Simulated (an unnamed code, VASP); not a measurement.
Ca2TeS: VASP beside the unnamed code

The input POSCAR:

```
Ca2TeS
1.0
    4.4868508918      0.0000000000      0.0000000000
    0.0000000000      4.4868508918      0.0000000000
    0.0000000000      0.0000000000      6.3449237206
S Ca Te
1 2 1
Direct
    0.0000000000      0.0000000000      0.0000000000
    0.0000000000      0.0000000000      0.5000000000
    0.5000000000      0.5000000000      0.0000000000
    0.5000000000      0.5000000000      0.5000000000
```

INCAR.step1

```
SYSTEM = Ca2TeS
  PREC = Accurate
  ENCUT = 400
  EDIFF = 1E-5
  ISMEAR = 0
  SIGMA = 0.01
  LREAL = .FALSE.
  LASPH = .TRUE.
  NELM = 120
  ALGO = Normal
  ISIF = 2
  LWAVE = .TRUE.
  GGA = PE
  NBANDS = 24
  GGA_COMPAT = .FALSE.
```

Contents of INCAR.step2:

```
SYSTEM = Ca2TeS
  PREC = Accurate
  ENCUT = 400
  EDIFF = 1E-6
  ISMEAR = 0
  SIGMA = 0.01
  LREAL = .FALSE.
  LASPH = .TRUE.
  NELM = 120
  ALGO = Normal
  ISIF = 2
  LWAVE = .FALSE.
  LCHARG = .TRUE.
  GGA = PE
  LHFCALC = .TRUE.
  HFSCREEN = 0.2079
  PRECFOCK = Normal
  LELF = .TRUE.
  LVHAR = .TRUE.
  ISTART = 1
  NBANDS = 24
  GGA_COMPAT = .FALSE.
```

KPOINTS

```
regular mesh
0
G
  4 4 4
  0 0 0
```

Input for the unnamed code:

```yaml
crystal:
  lattice:
    - [4.4868508918, 0.0, 0.0]
    - [0.0, 4.4868508918, 0.0]
    - [0.0, 0.0, 6.3449237206]
  atoms:
    - { symbol: S, position: [0.0, 0.0, 0.0] }
    - { symbol: Ca, position: [0.0, 0.0, 0.5] }
    - { symbol: Te, position: [0.5, 0.5, 0.5] }
    - { symbol: Ca, position: [0.5, 0.5, 0.0] }
kpoints:
  mp_grid: { grid: [4, 4, 4] }
  band_path:
    path:
      - [0.0, 0.0, 0.0]
      - [0.0, 0.5, 0.0]
      - [0.5, 0.5, 0.0]
      - [0.0, 0.0, 0.5]
      - [0.0, 0.5, 0.5]
      - [0.5, 0.5, 0.5]
    npoints: 1
hamiltonian:
  xc: hse06
scf:
  occupations: { method: fixed }
  n_extra_bands: 5
output:
  forces: true
  stress: true
  eigenvalues: true
```

Change from the starting cell: hydrostatic strain +4.4%.

Alike in both runs: task single point; functional HSE06; k mesh 4 × 4 × 4; no spin polarisation.

|  | VASP | unnamed code |
| --- | --- | --- |
| version | VASP 6.6.1 | unnamed code |
| potentials or method | VASP PAW PBE potentials, release 64 (S, Ca_sv, Te) | plane waves, PAW |
| plane-wave cutoff (eV) | 400 | 420 |
| occupations | gaussian, width 0.01 eV | fixed |
| valence electrons in the cell | 32 | 42 |

The unnamed code gave:

* gap on the k mesh at the Fermi level (eV): 2.96
* pressure (GPa): -4.6

Task: What did VASP give for the same quantities?

Result: gap on the k mesh at the Fermi level (eV): 2.97; pressure (GPa): -4.6.

VASP's potentials hold 32 valence electrons a cell and the unnamed code's 42, so a difference there can come from the potentials and not from the codes. The unnamed code's warnings: stress exchange threshold loose, stress scf threshold loose.

Neither program's run includes spin-orbit coupling.

Time and hardware:

|  | VASP | unnamed code |
| --- | --- | --- |
| wall time | not given | 91 s |
| run on | 1 core | 4 threads |
| processor | Intel Xeon 8259CL | Arm Neoverse N1 |
| launch command | `mpirun -np 1 vasp_std > vasp.out` | `dft run input.yaml --threads 4 --pin off --max-ram 3686MiB --backend cpu --events-out ev --progress --plain --runs-dir out` |

Each time is that of a single run on a host shared with other jobs, which can slow it. A time includes anything else that the run computed. The unnamed code was a development build.
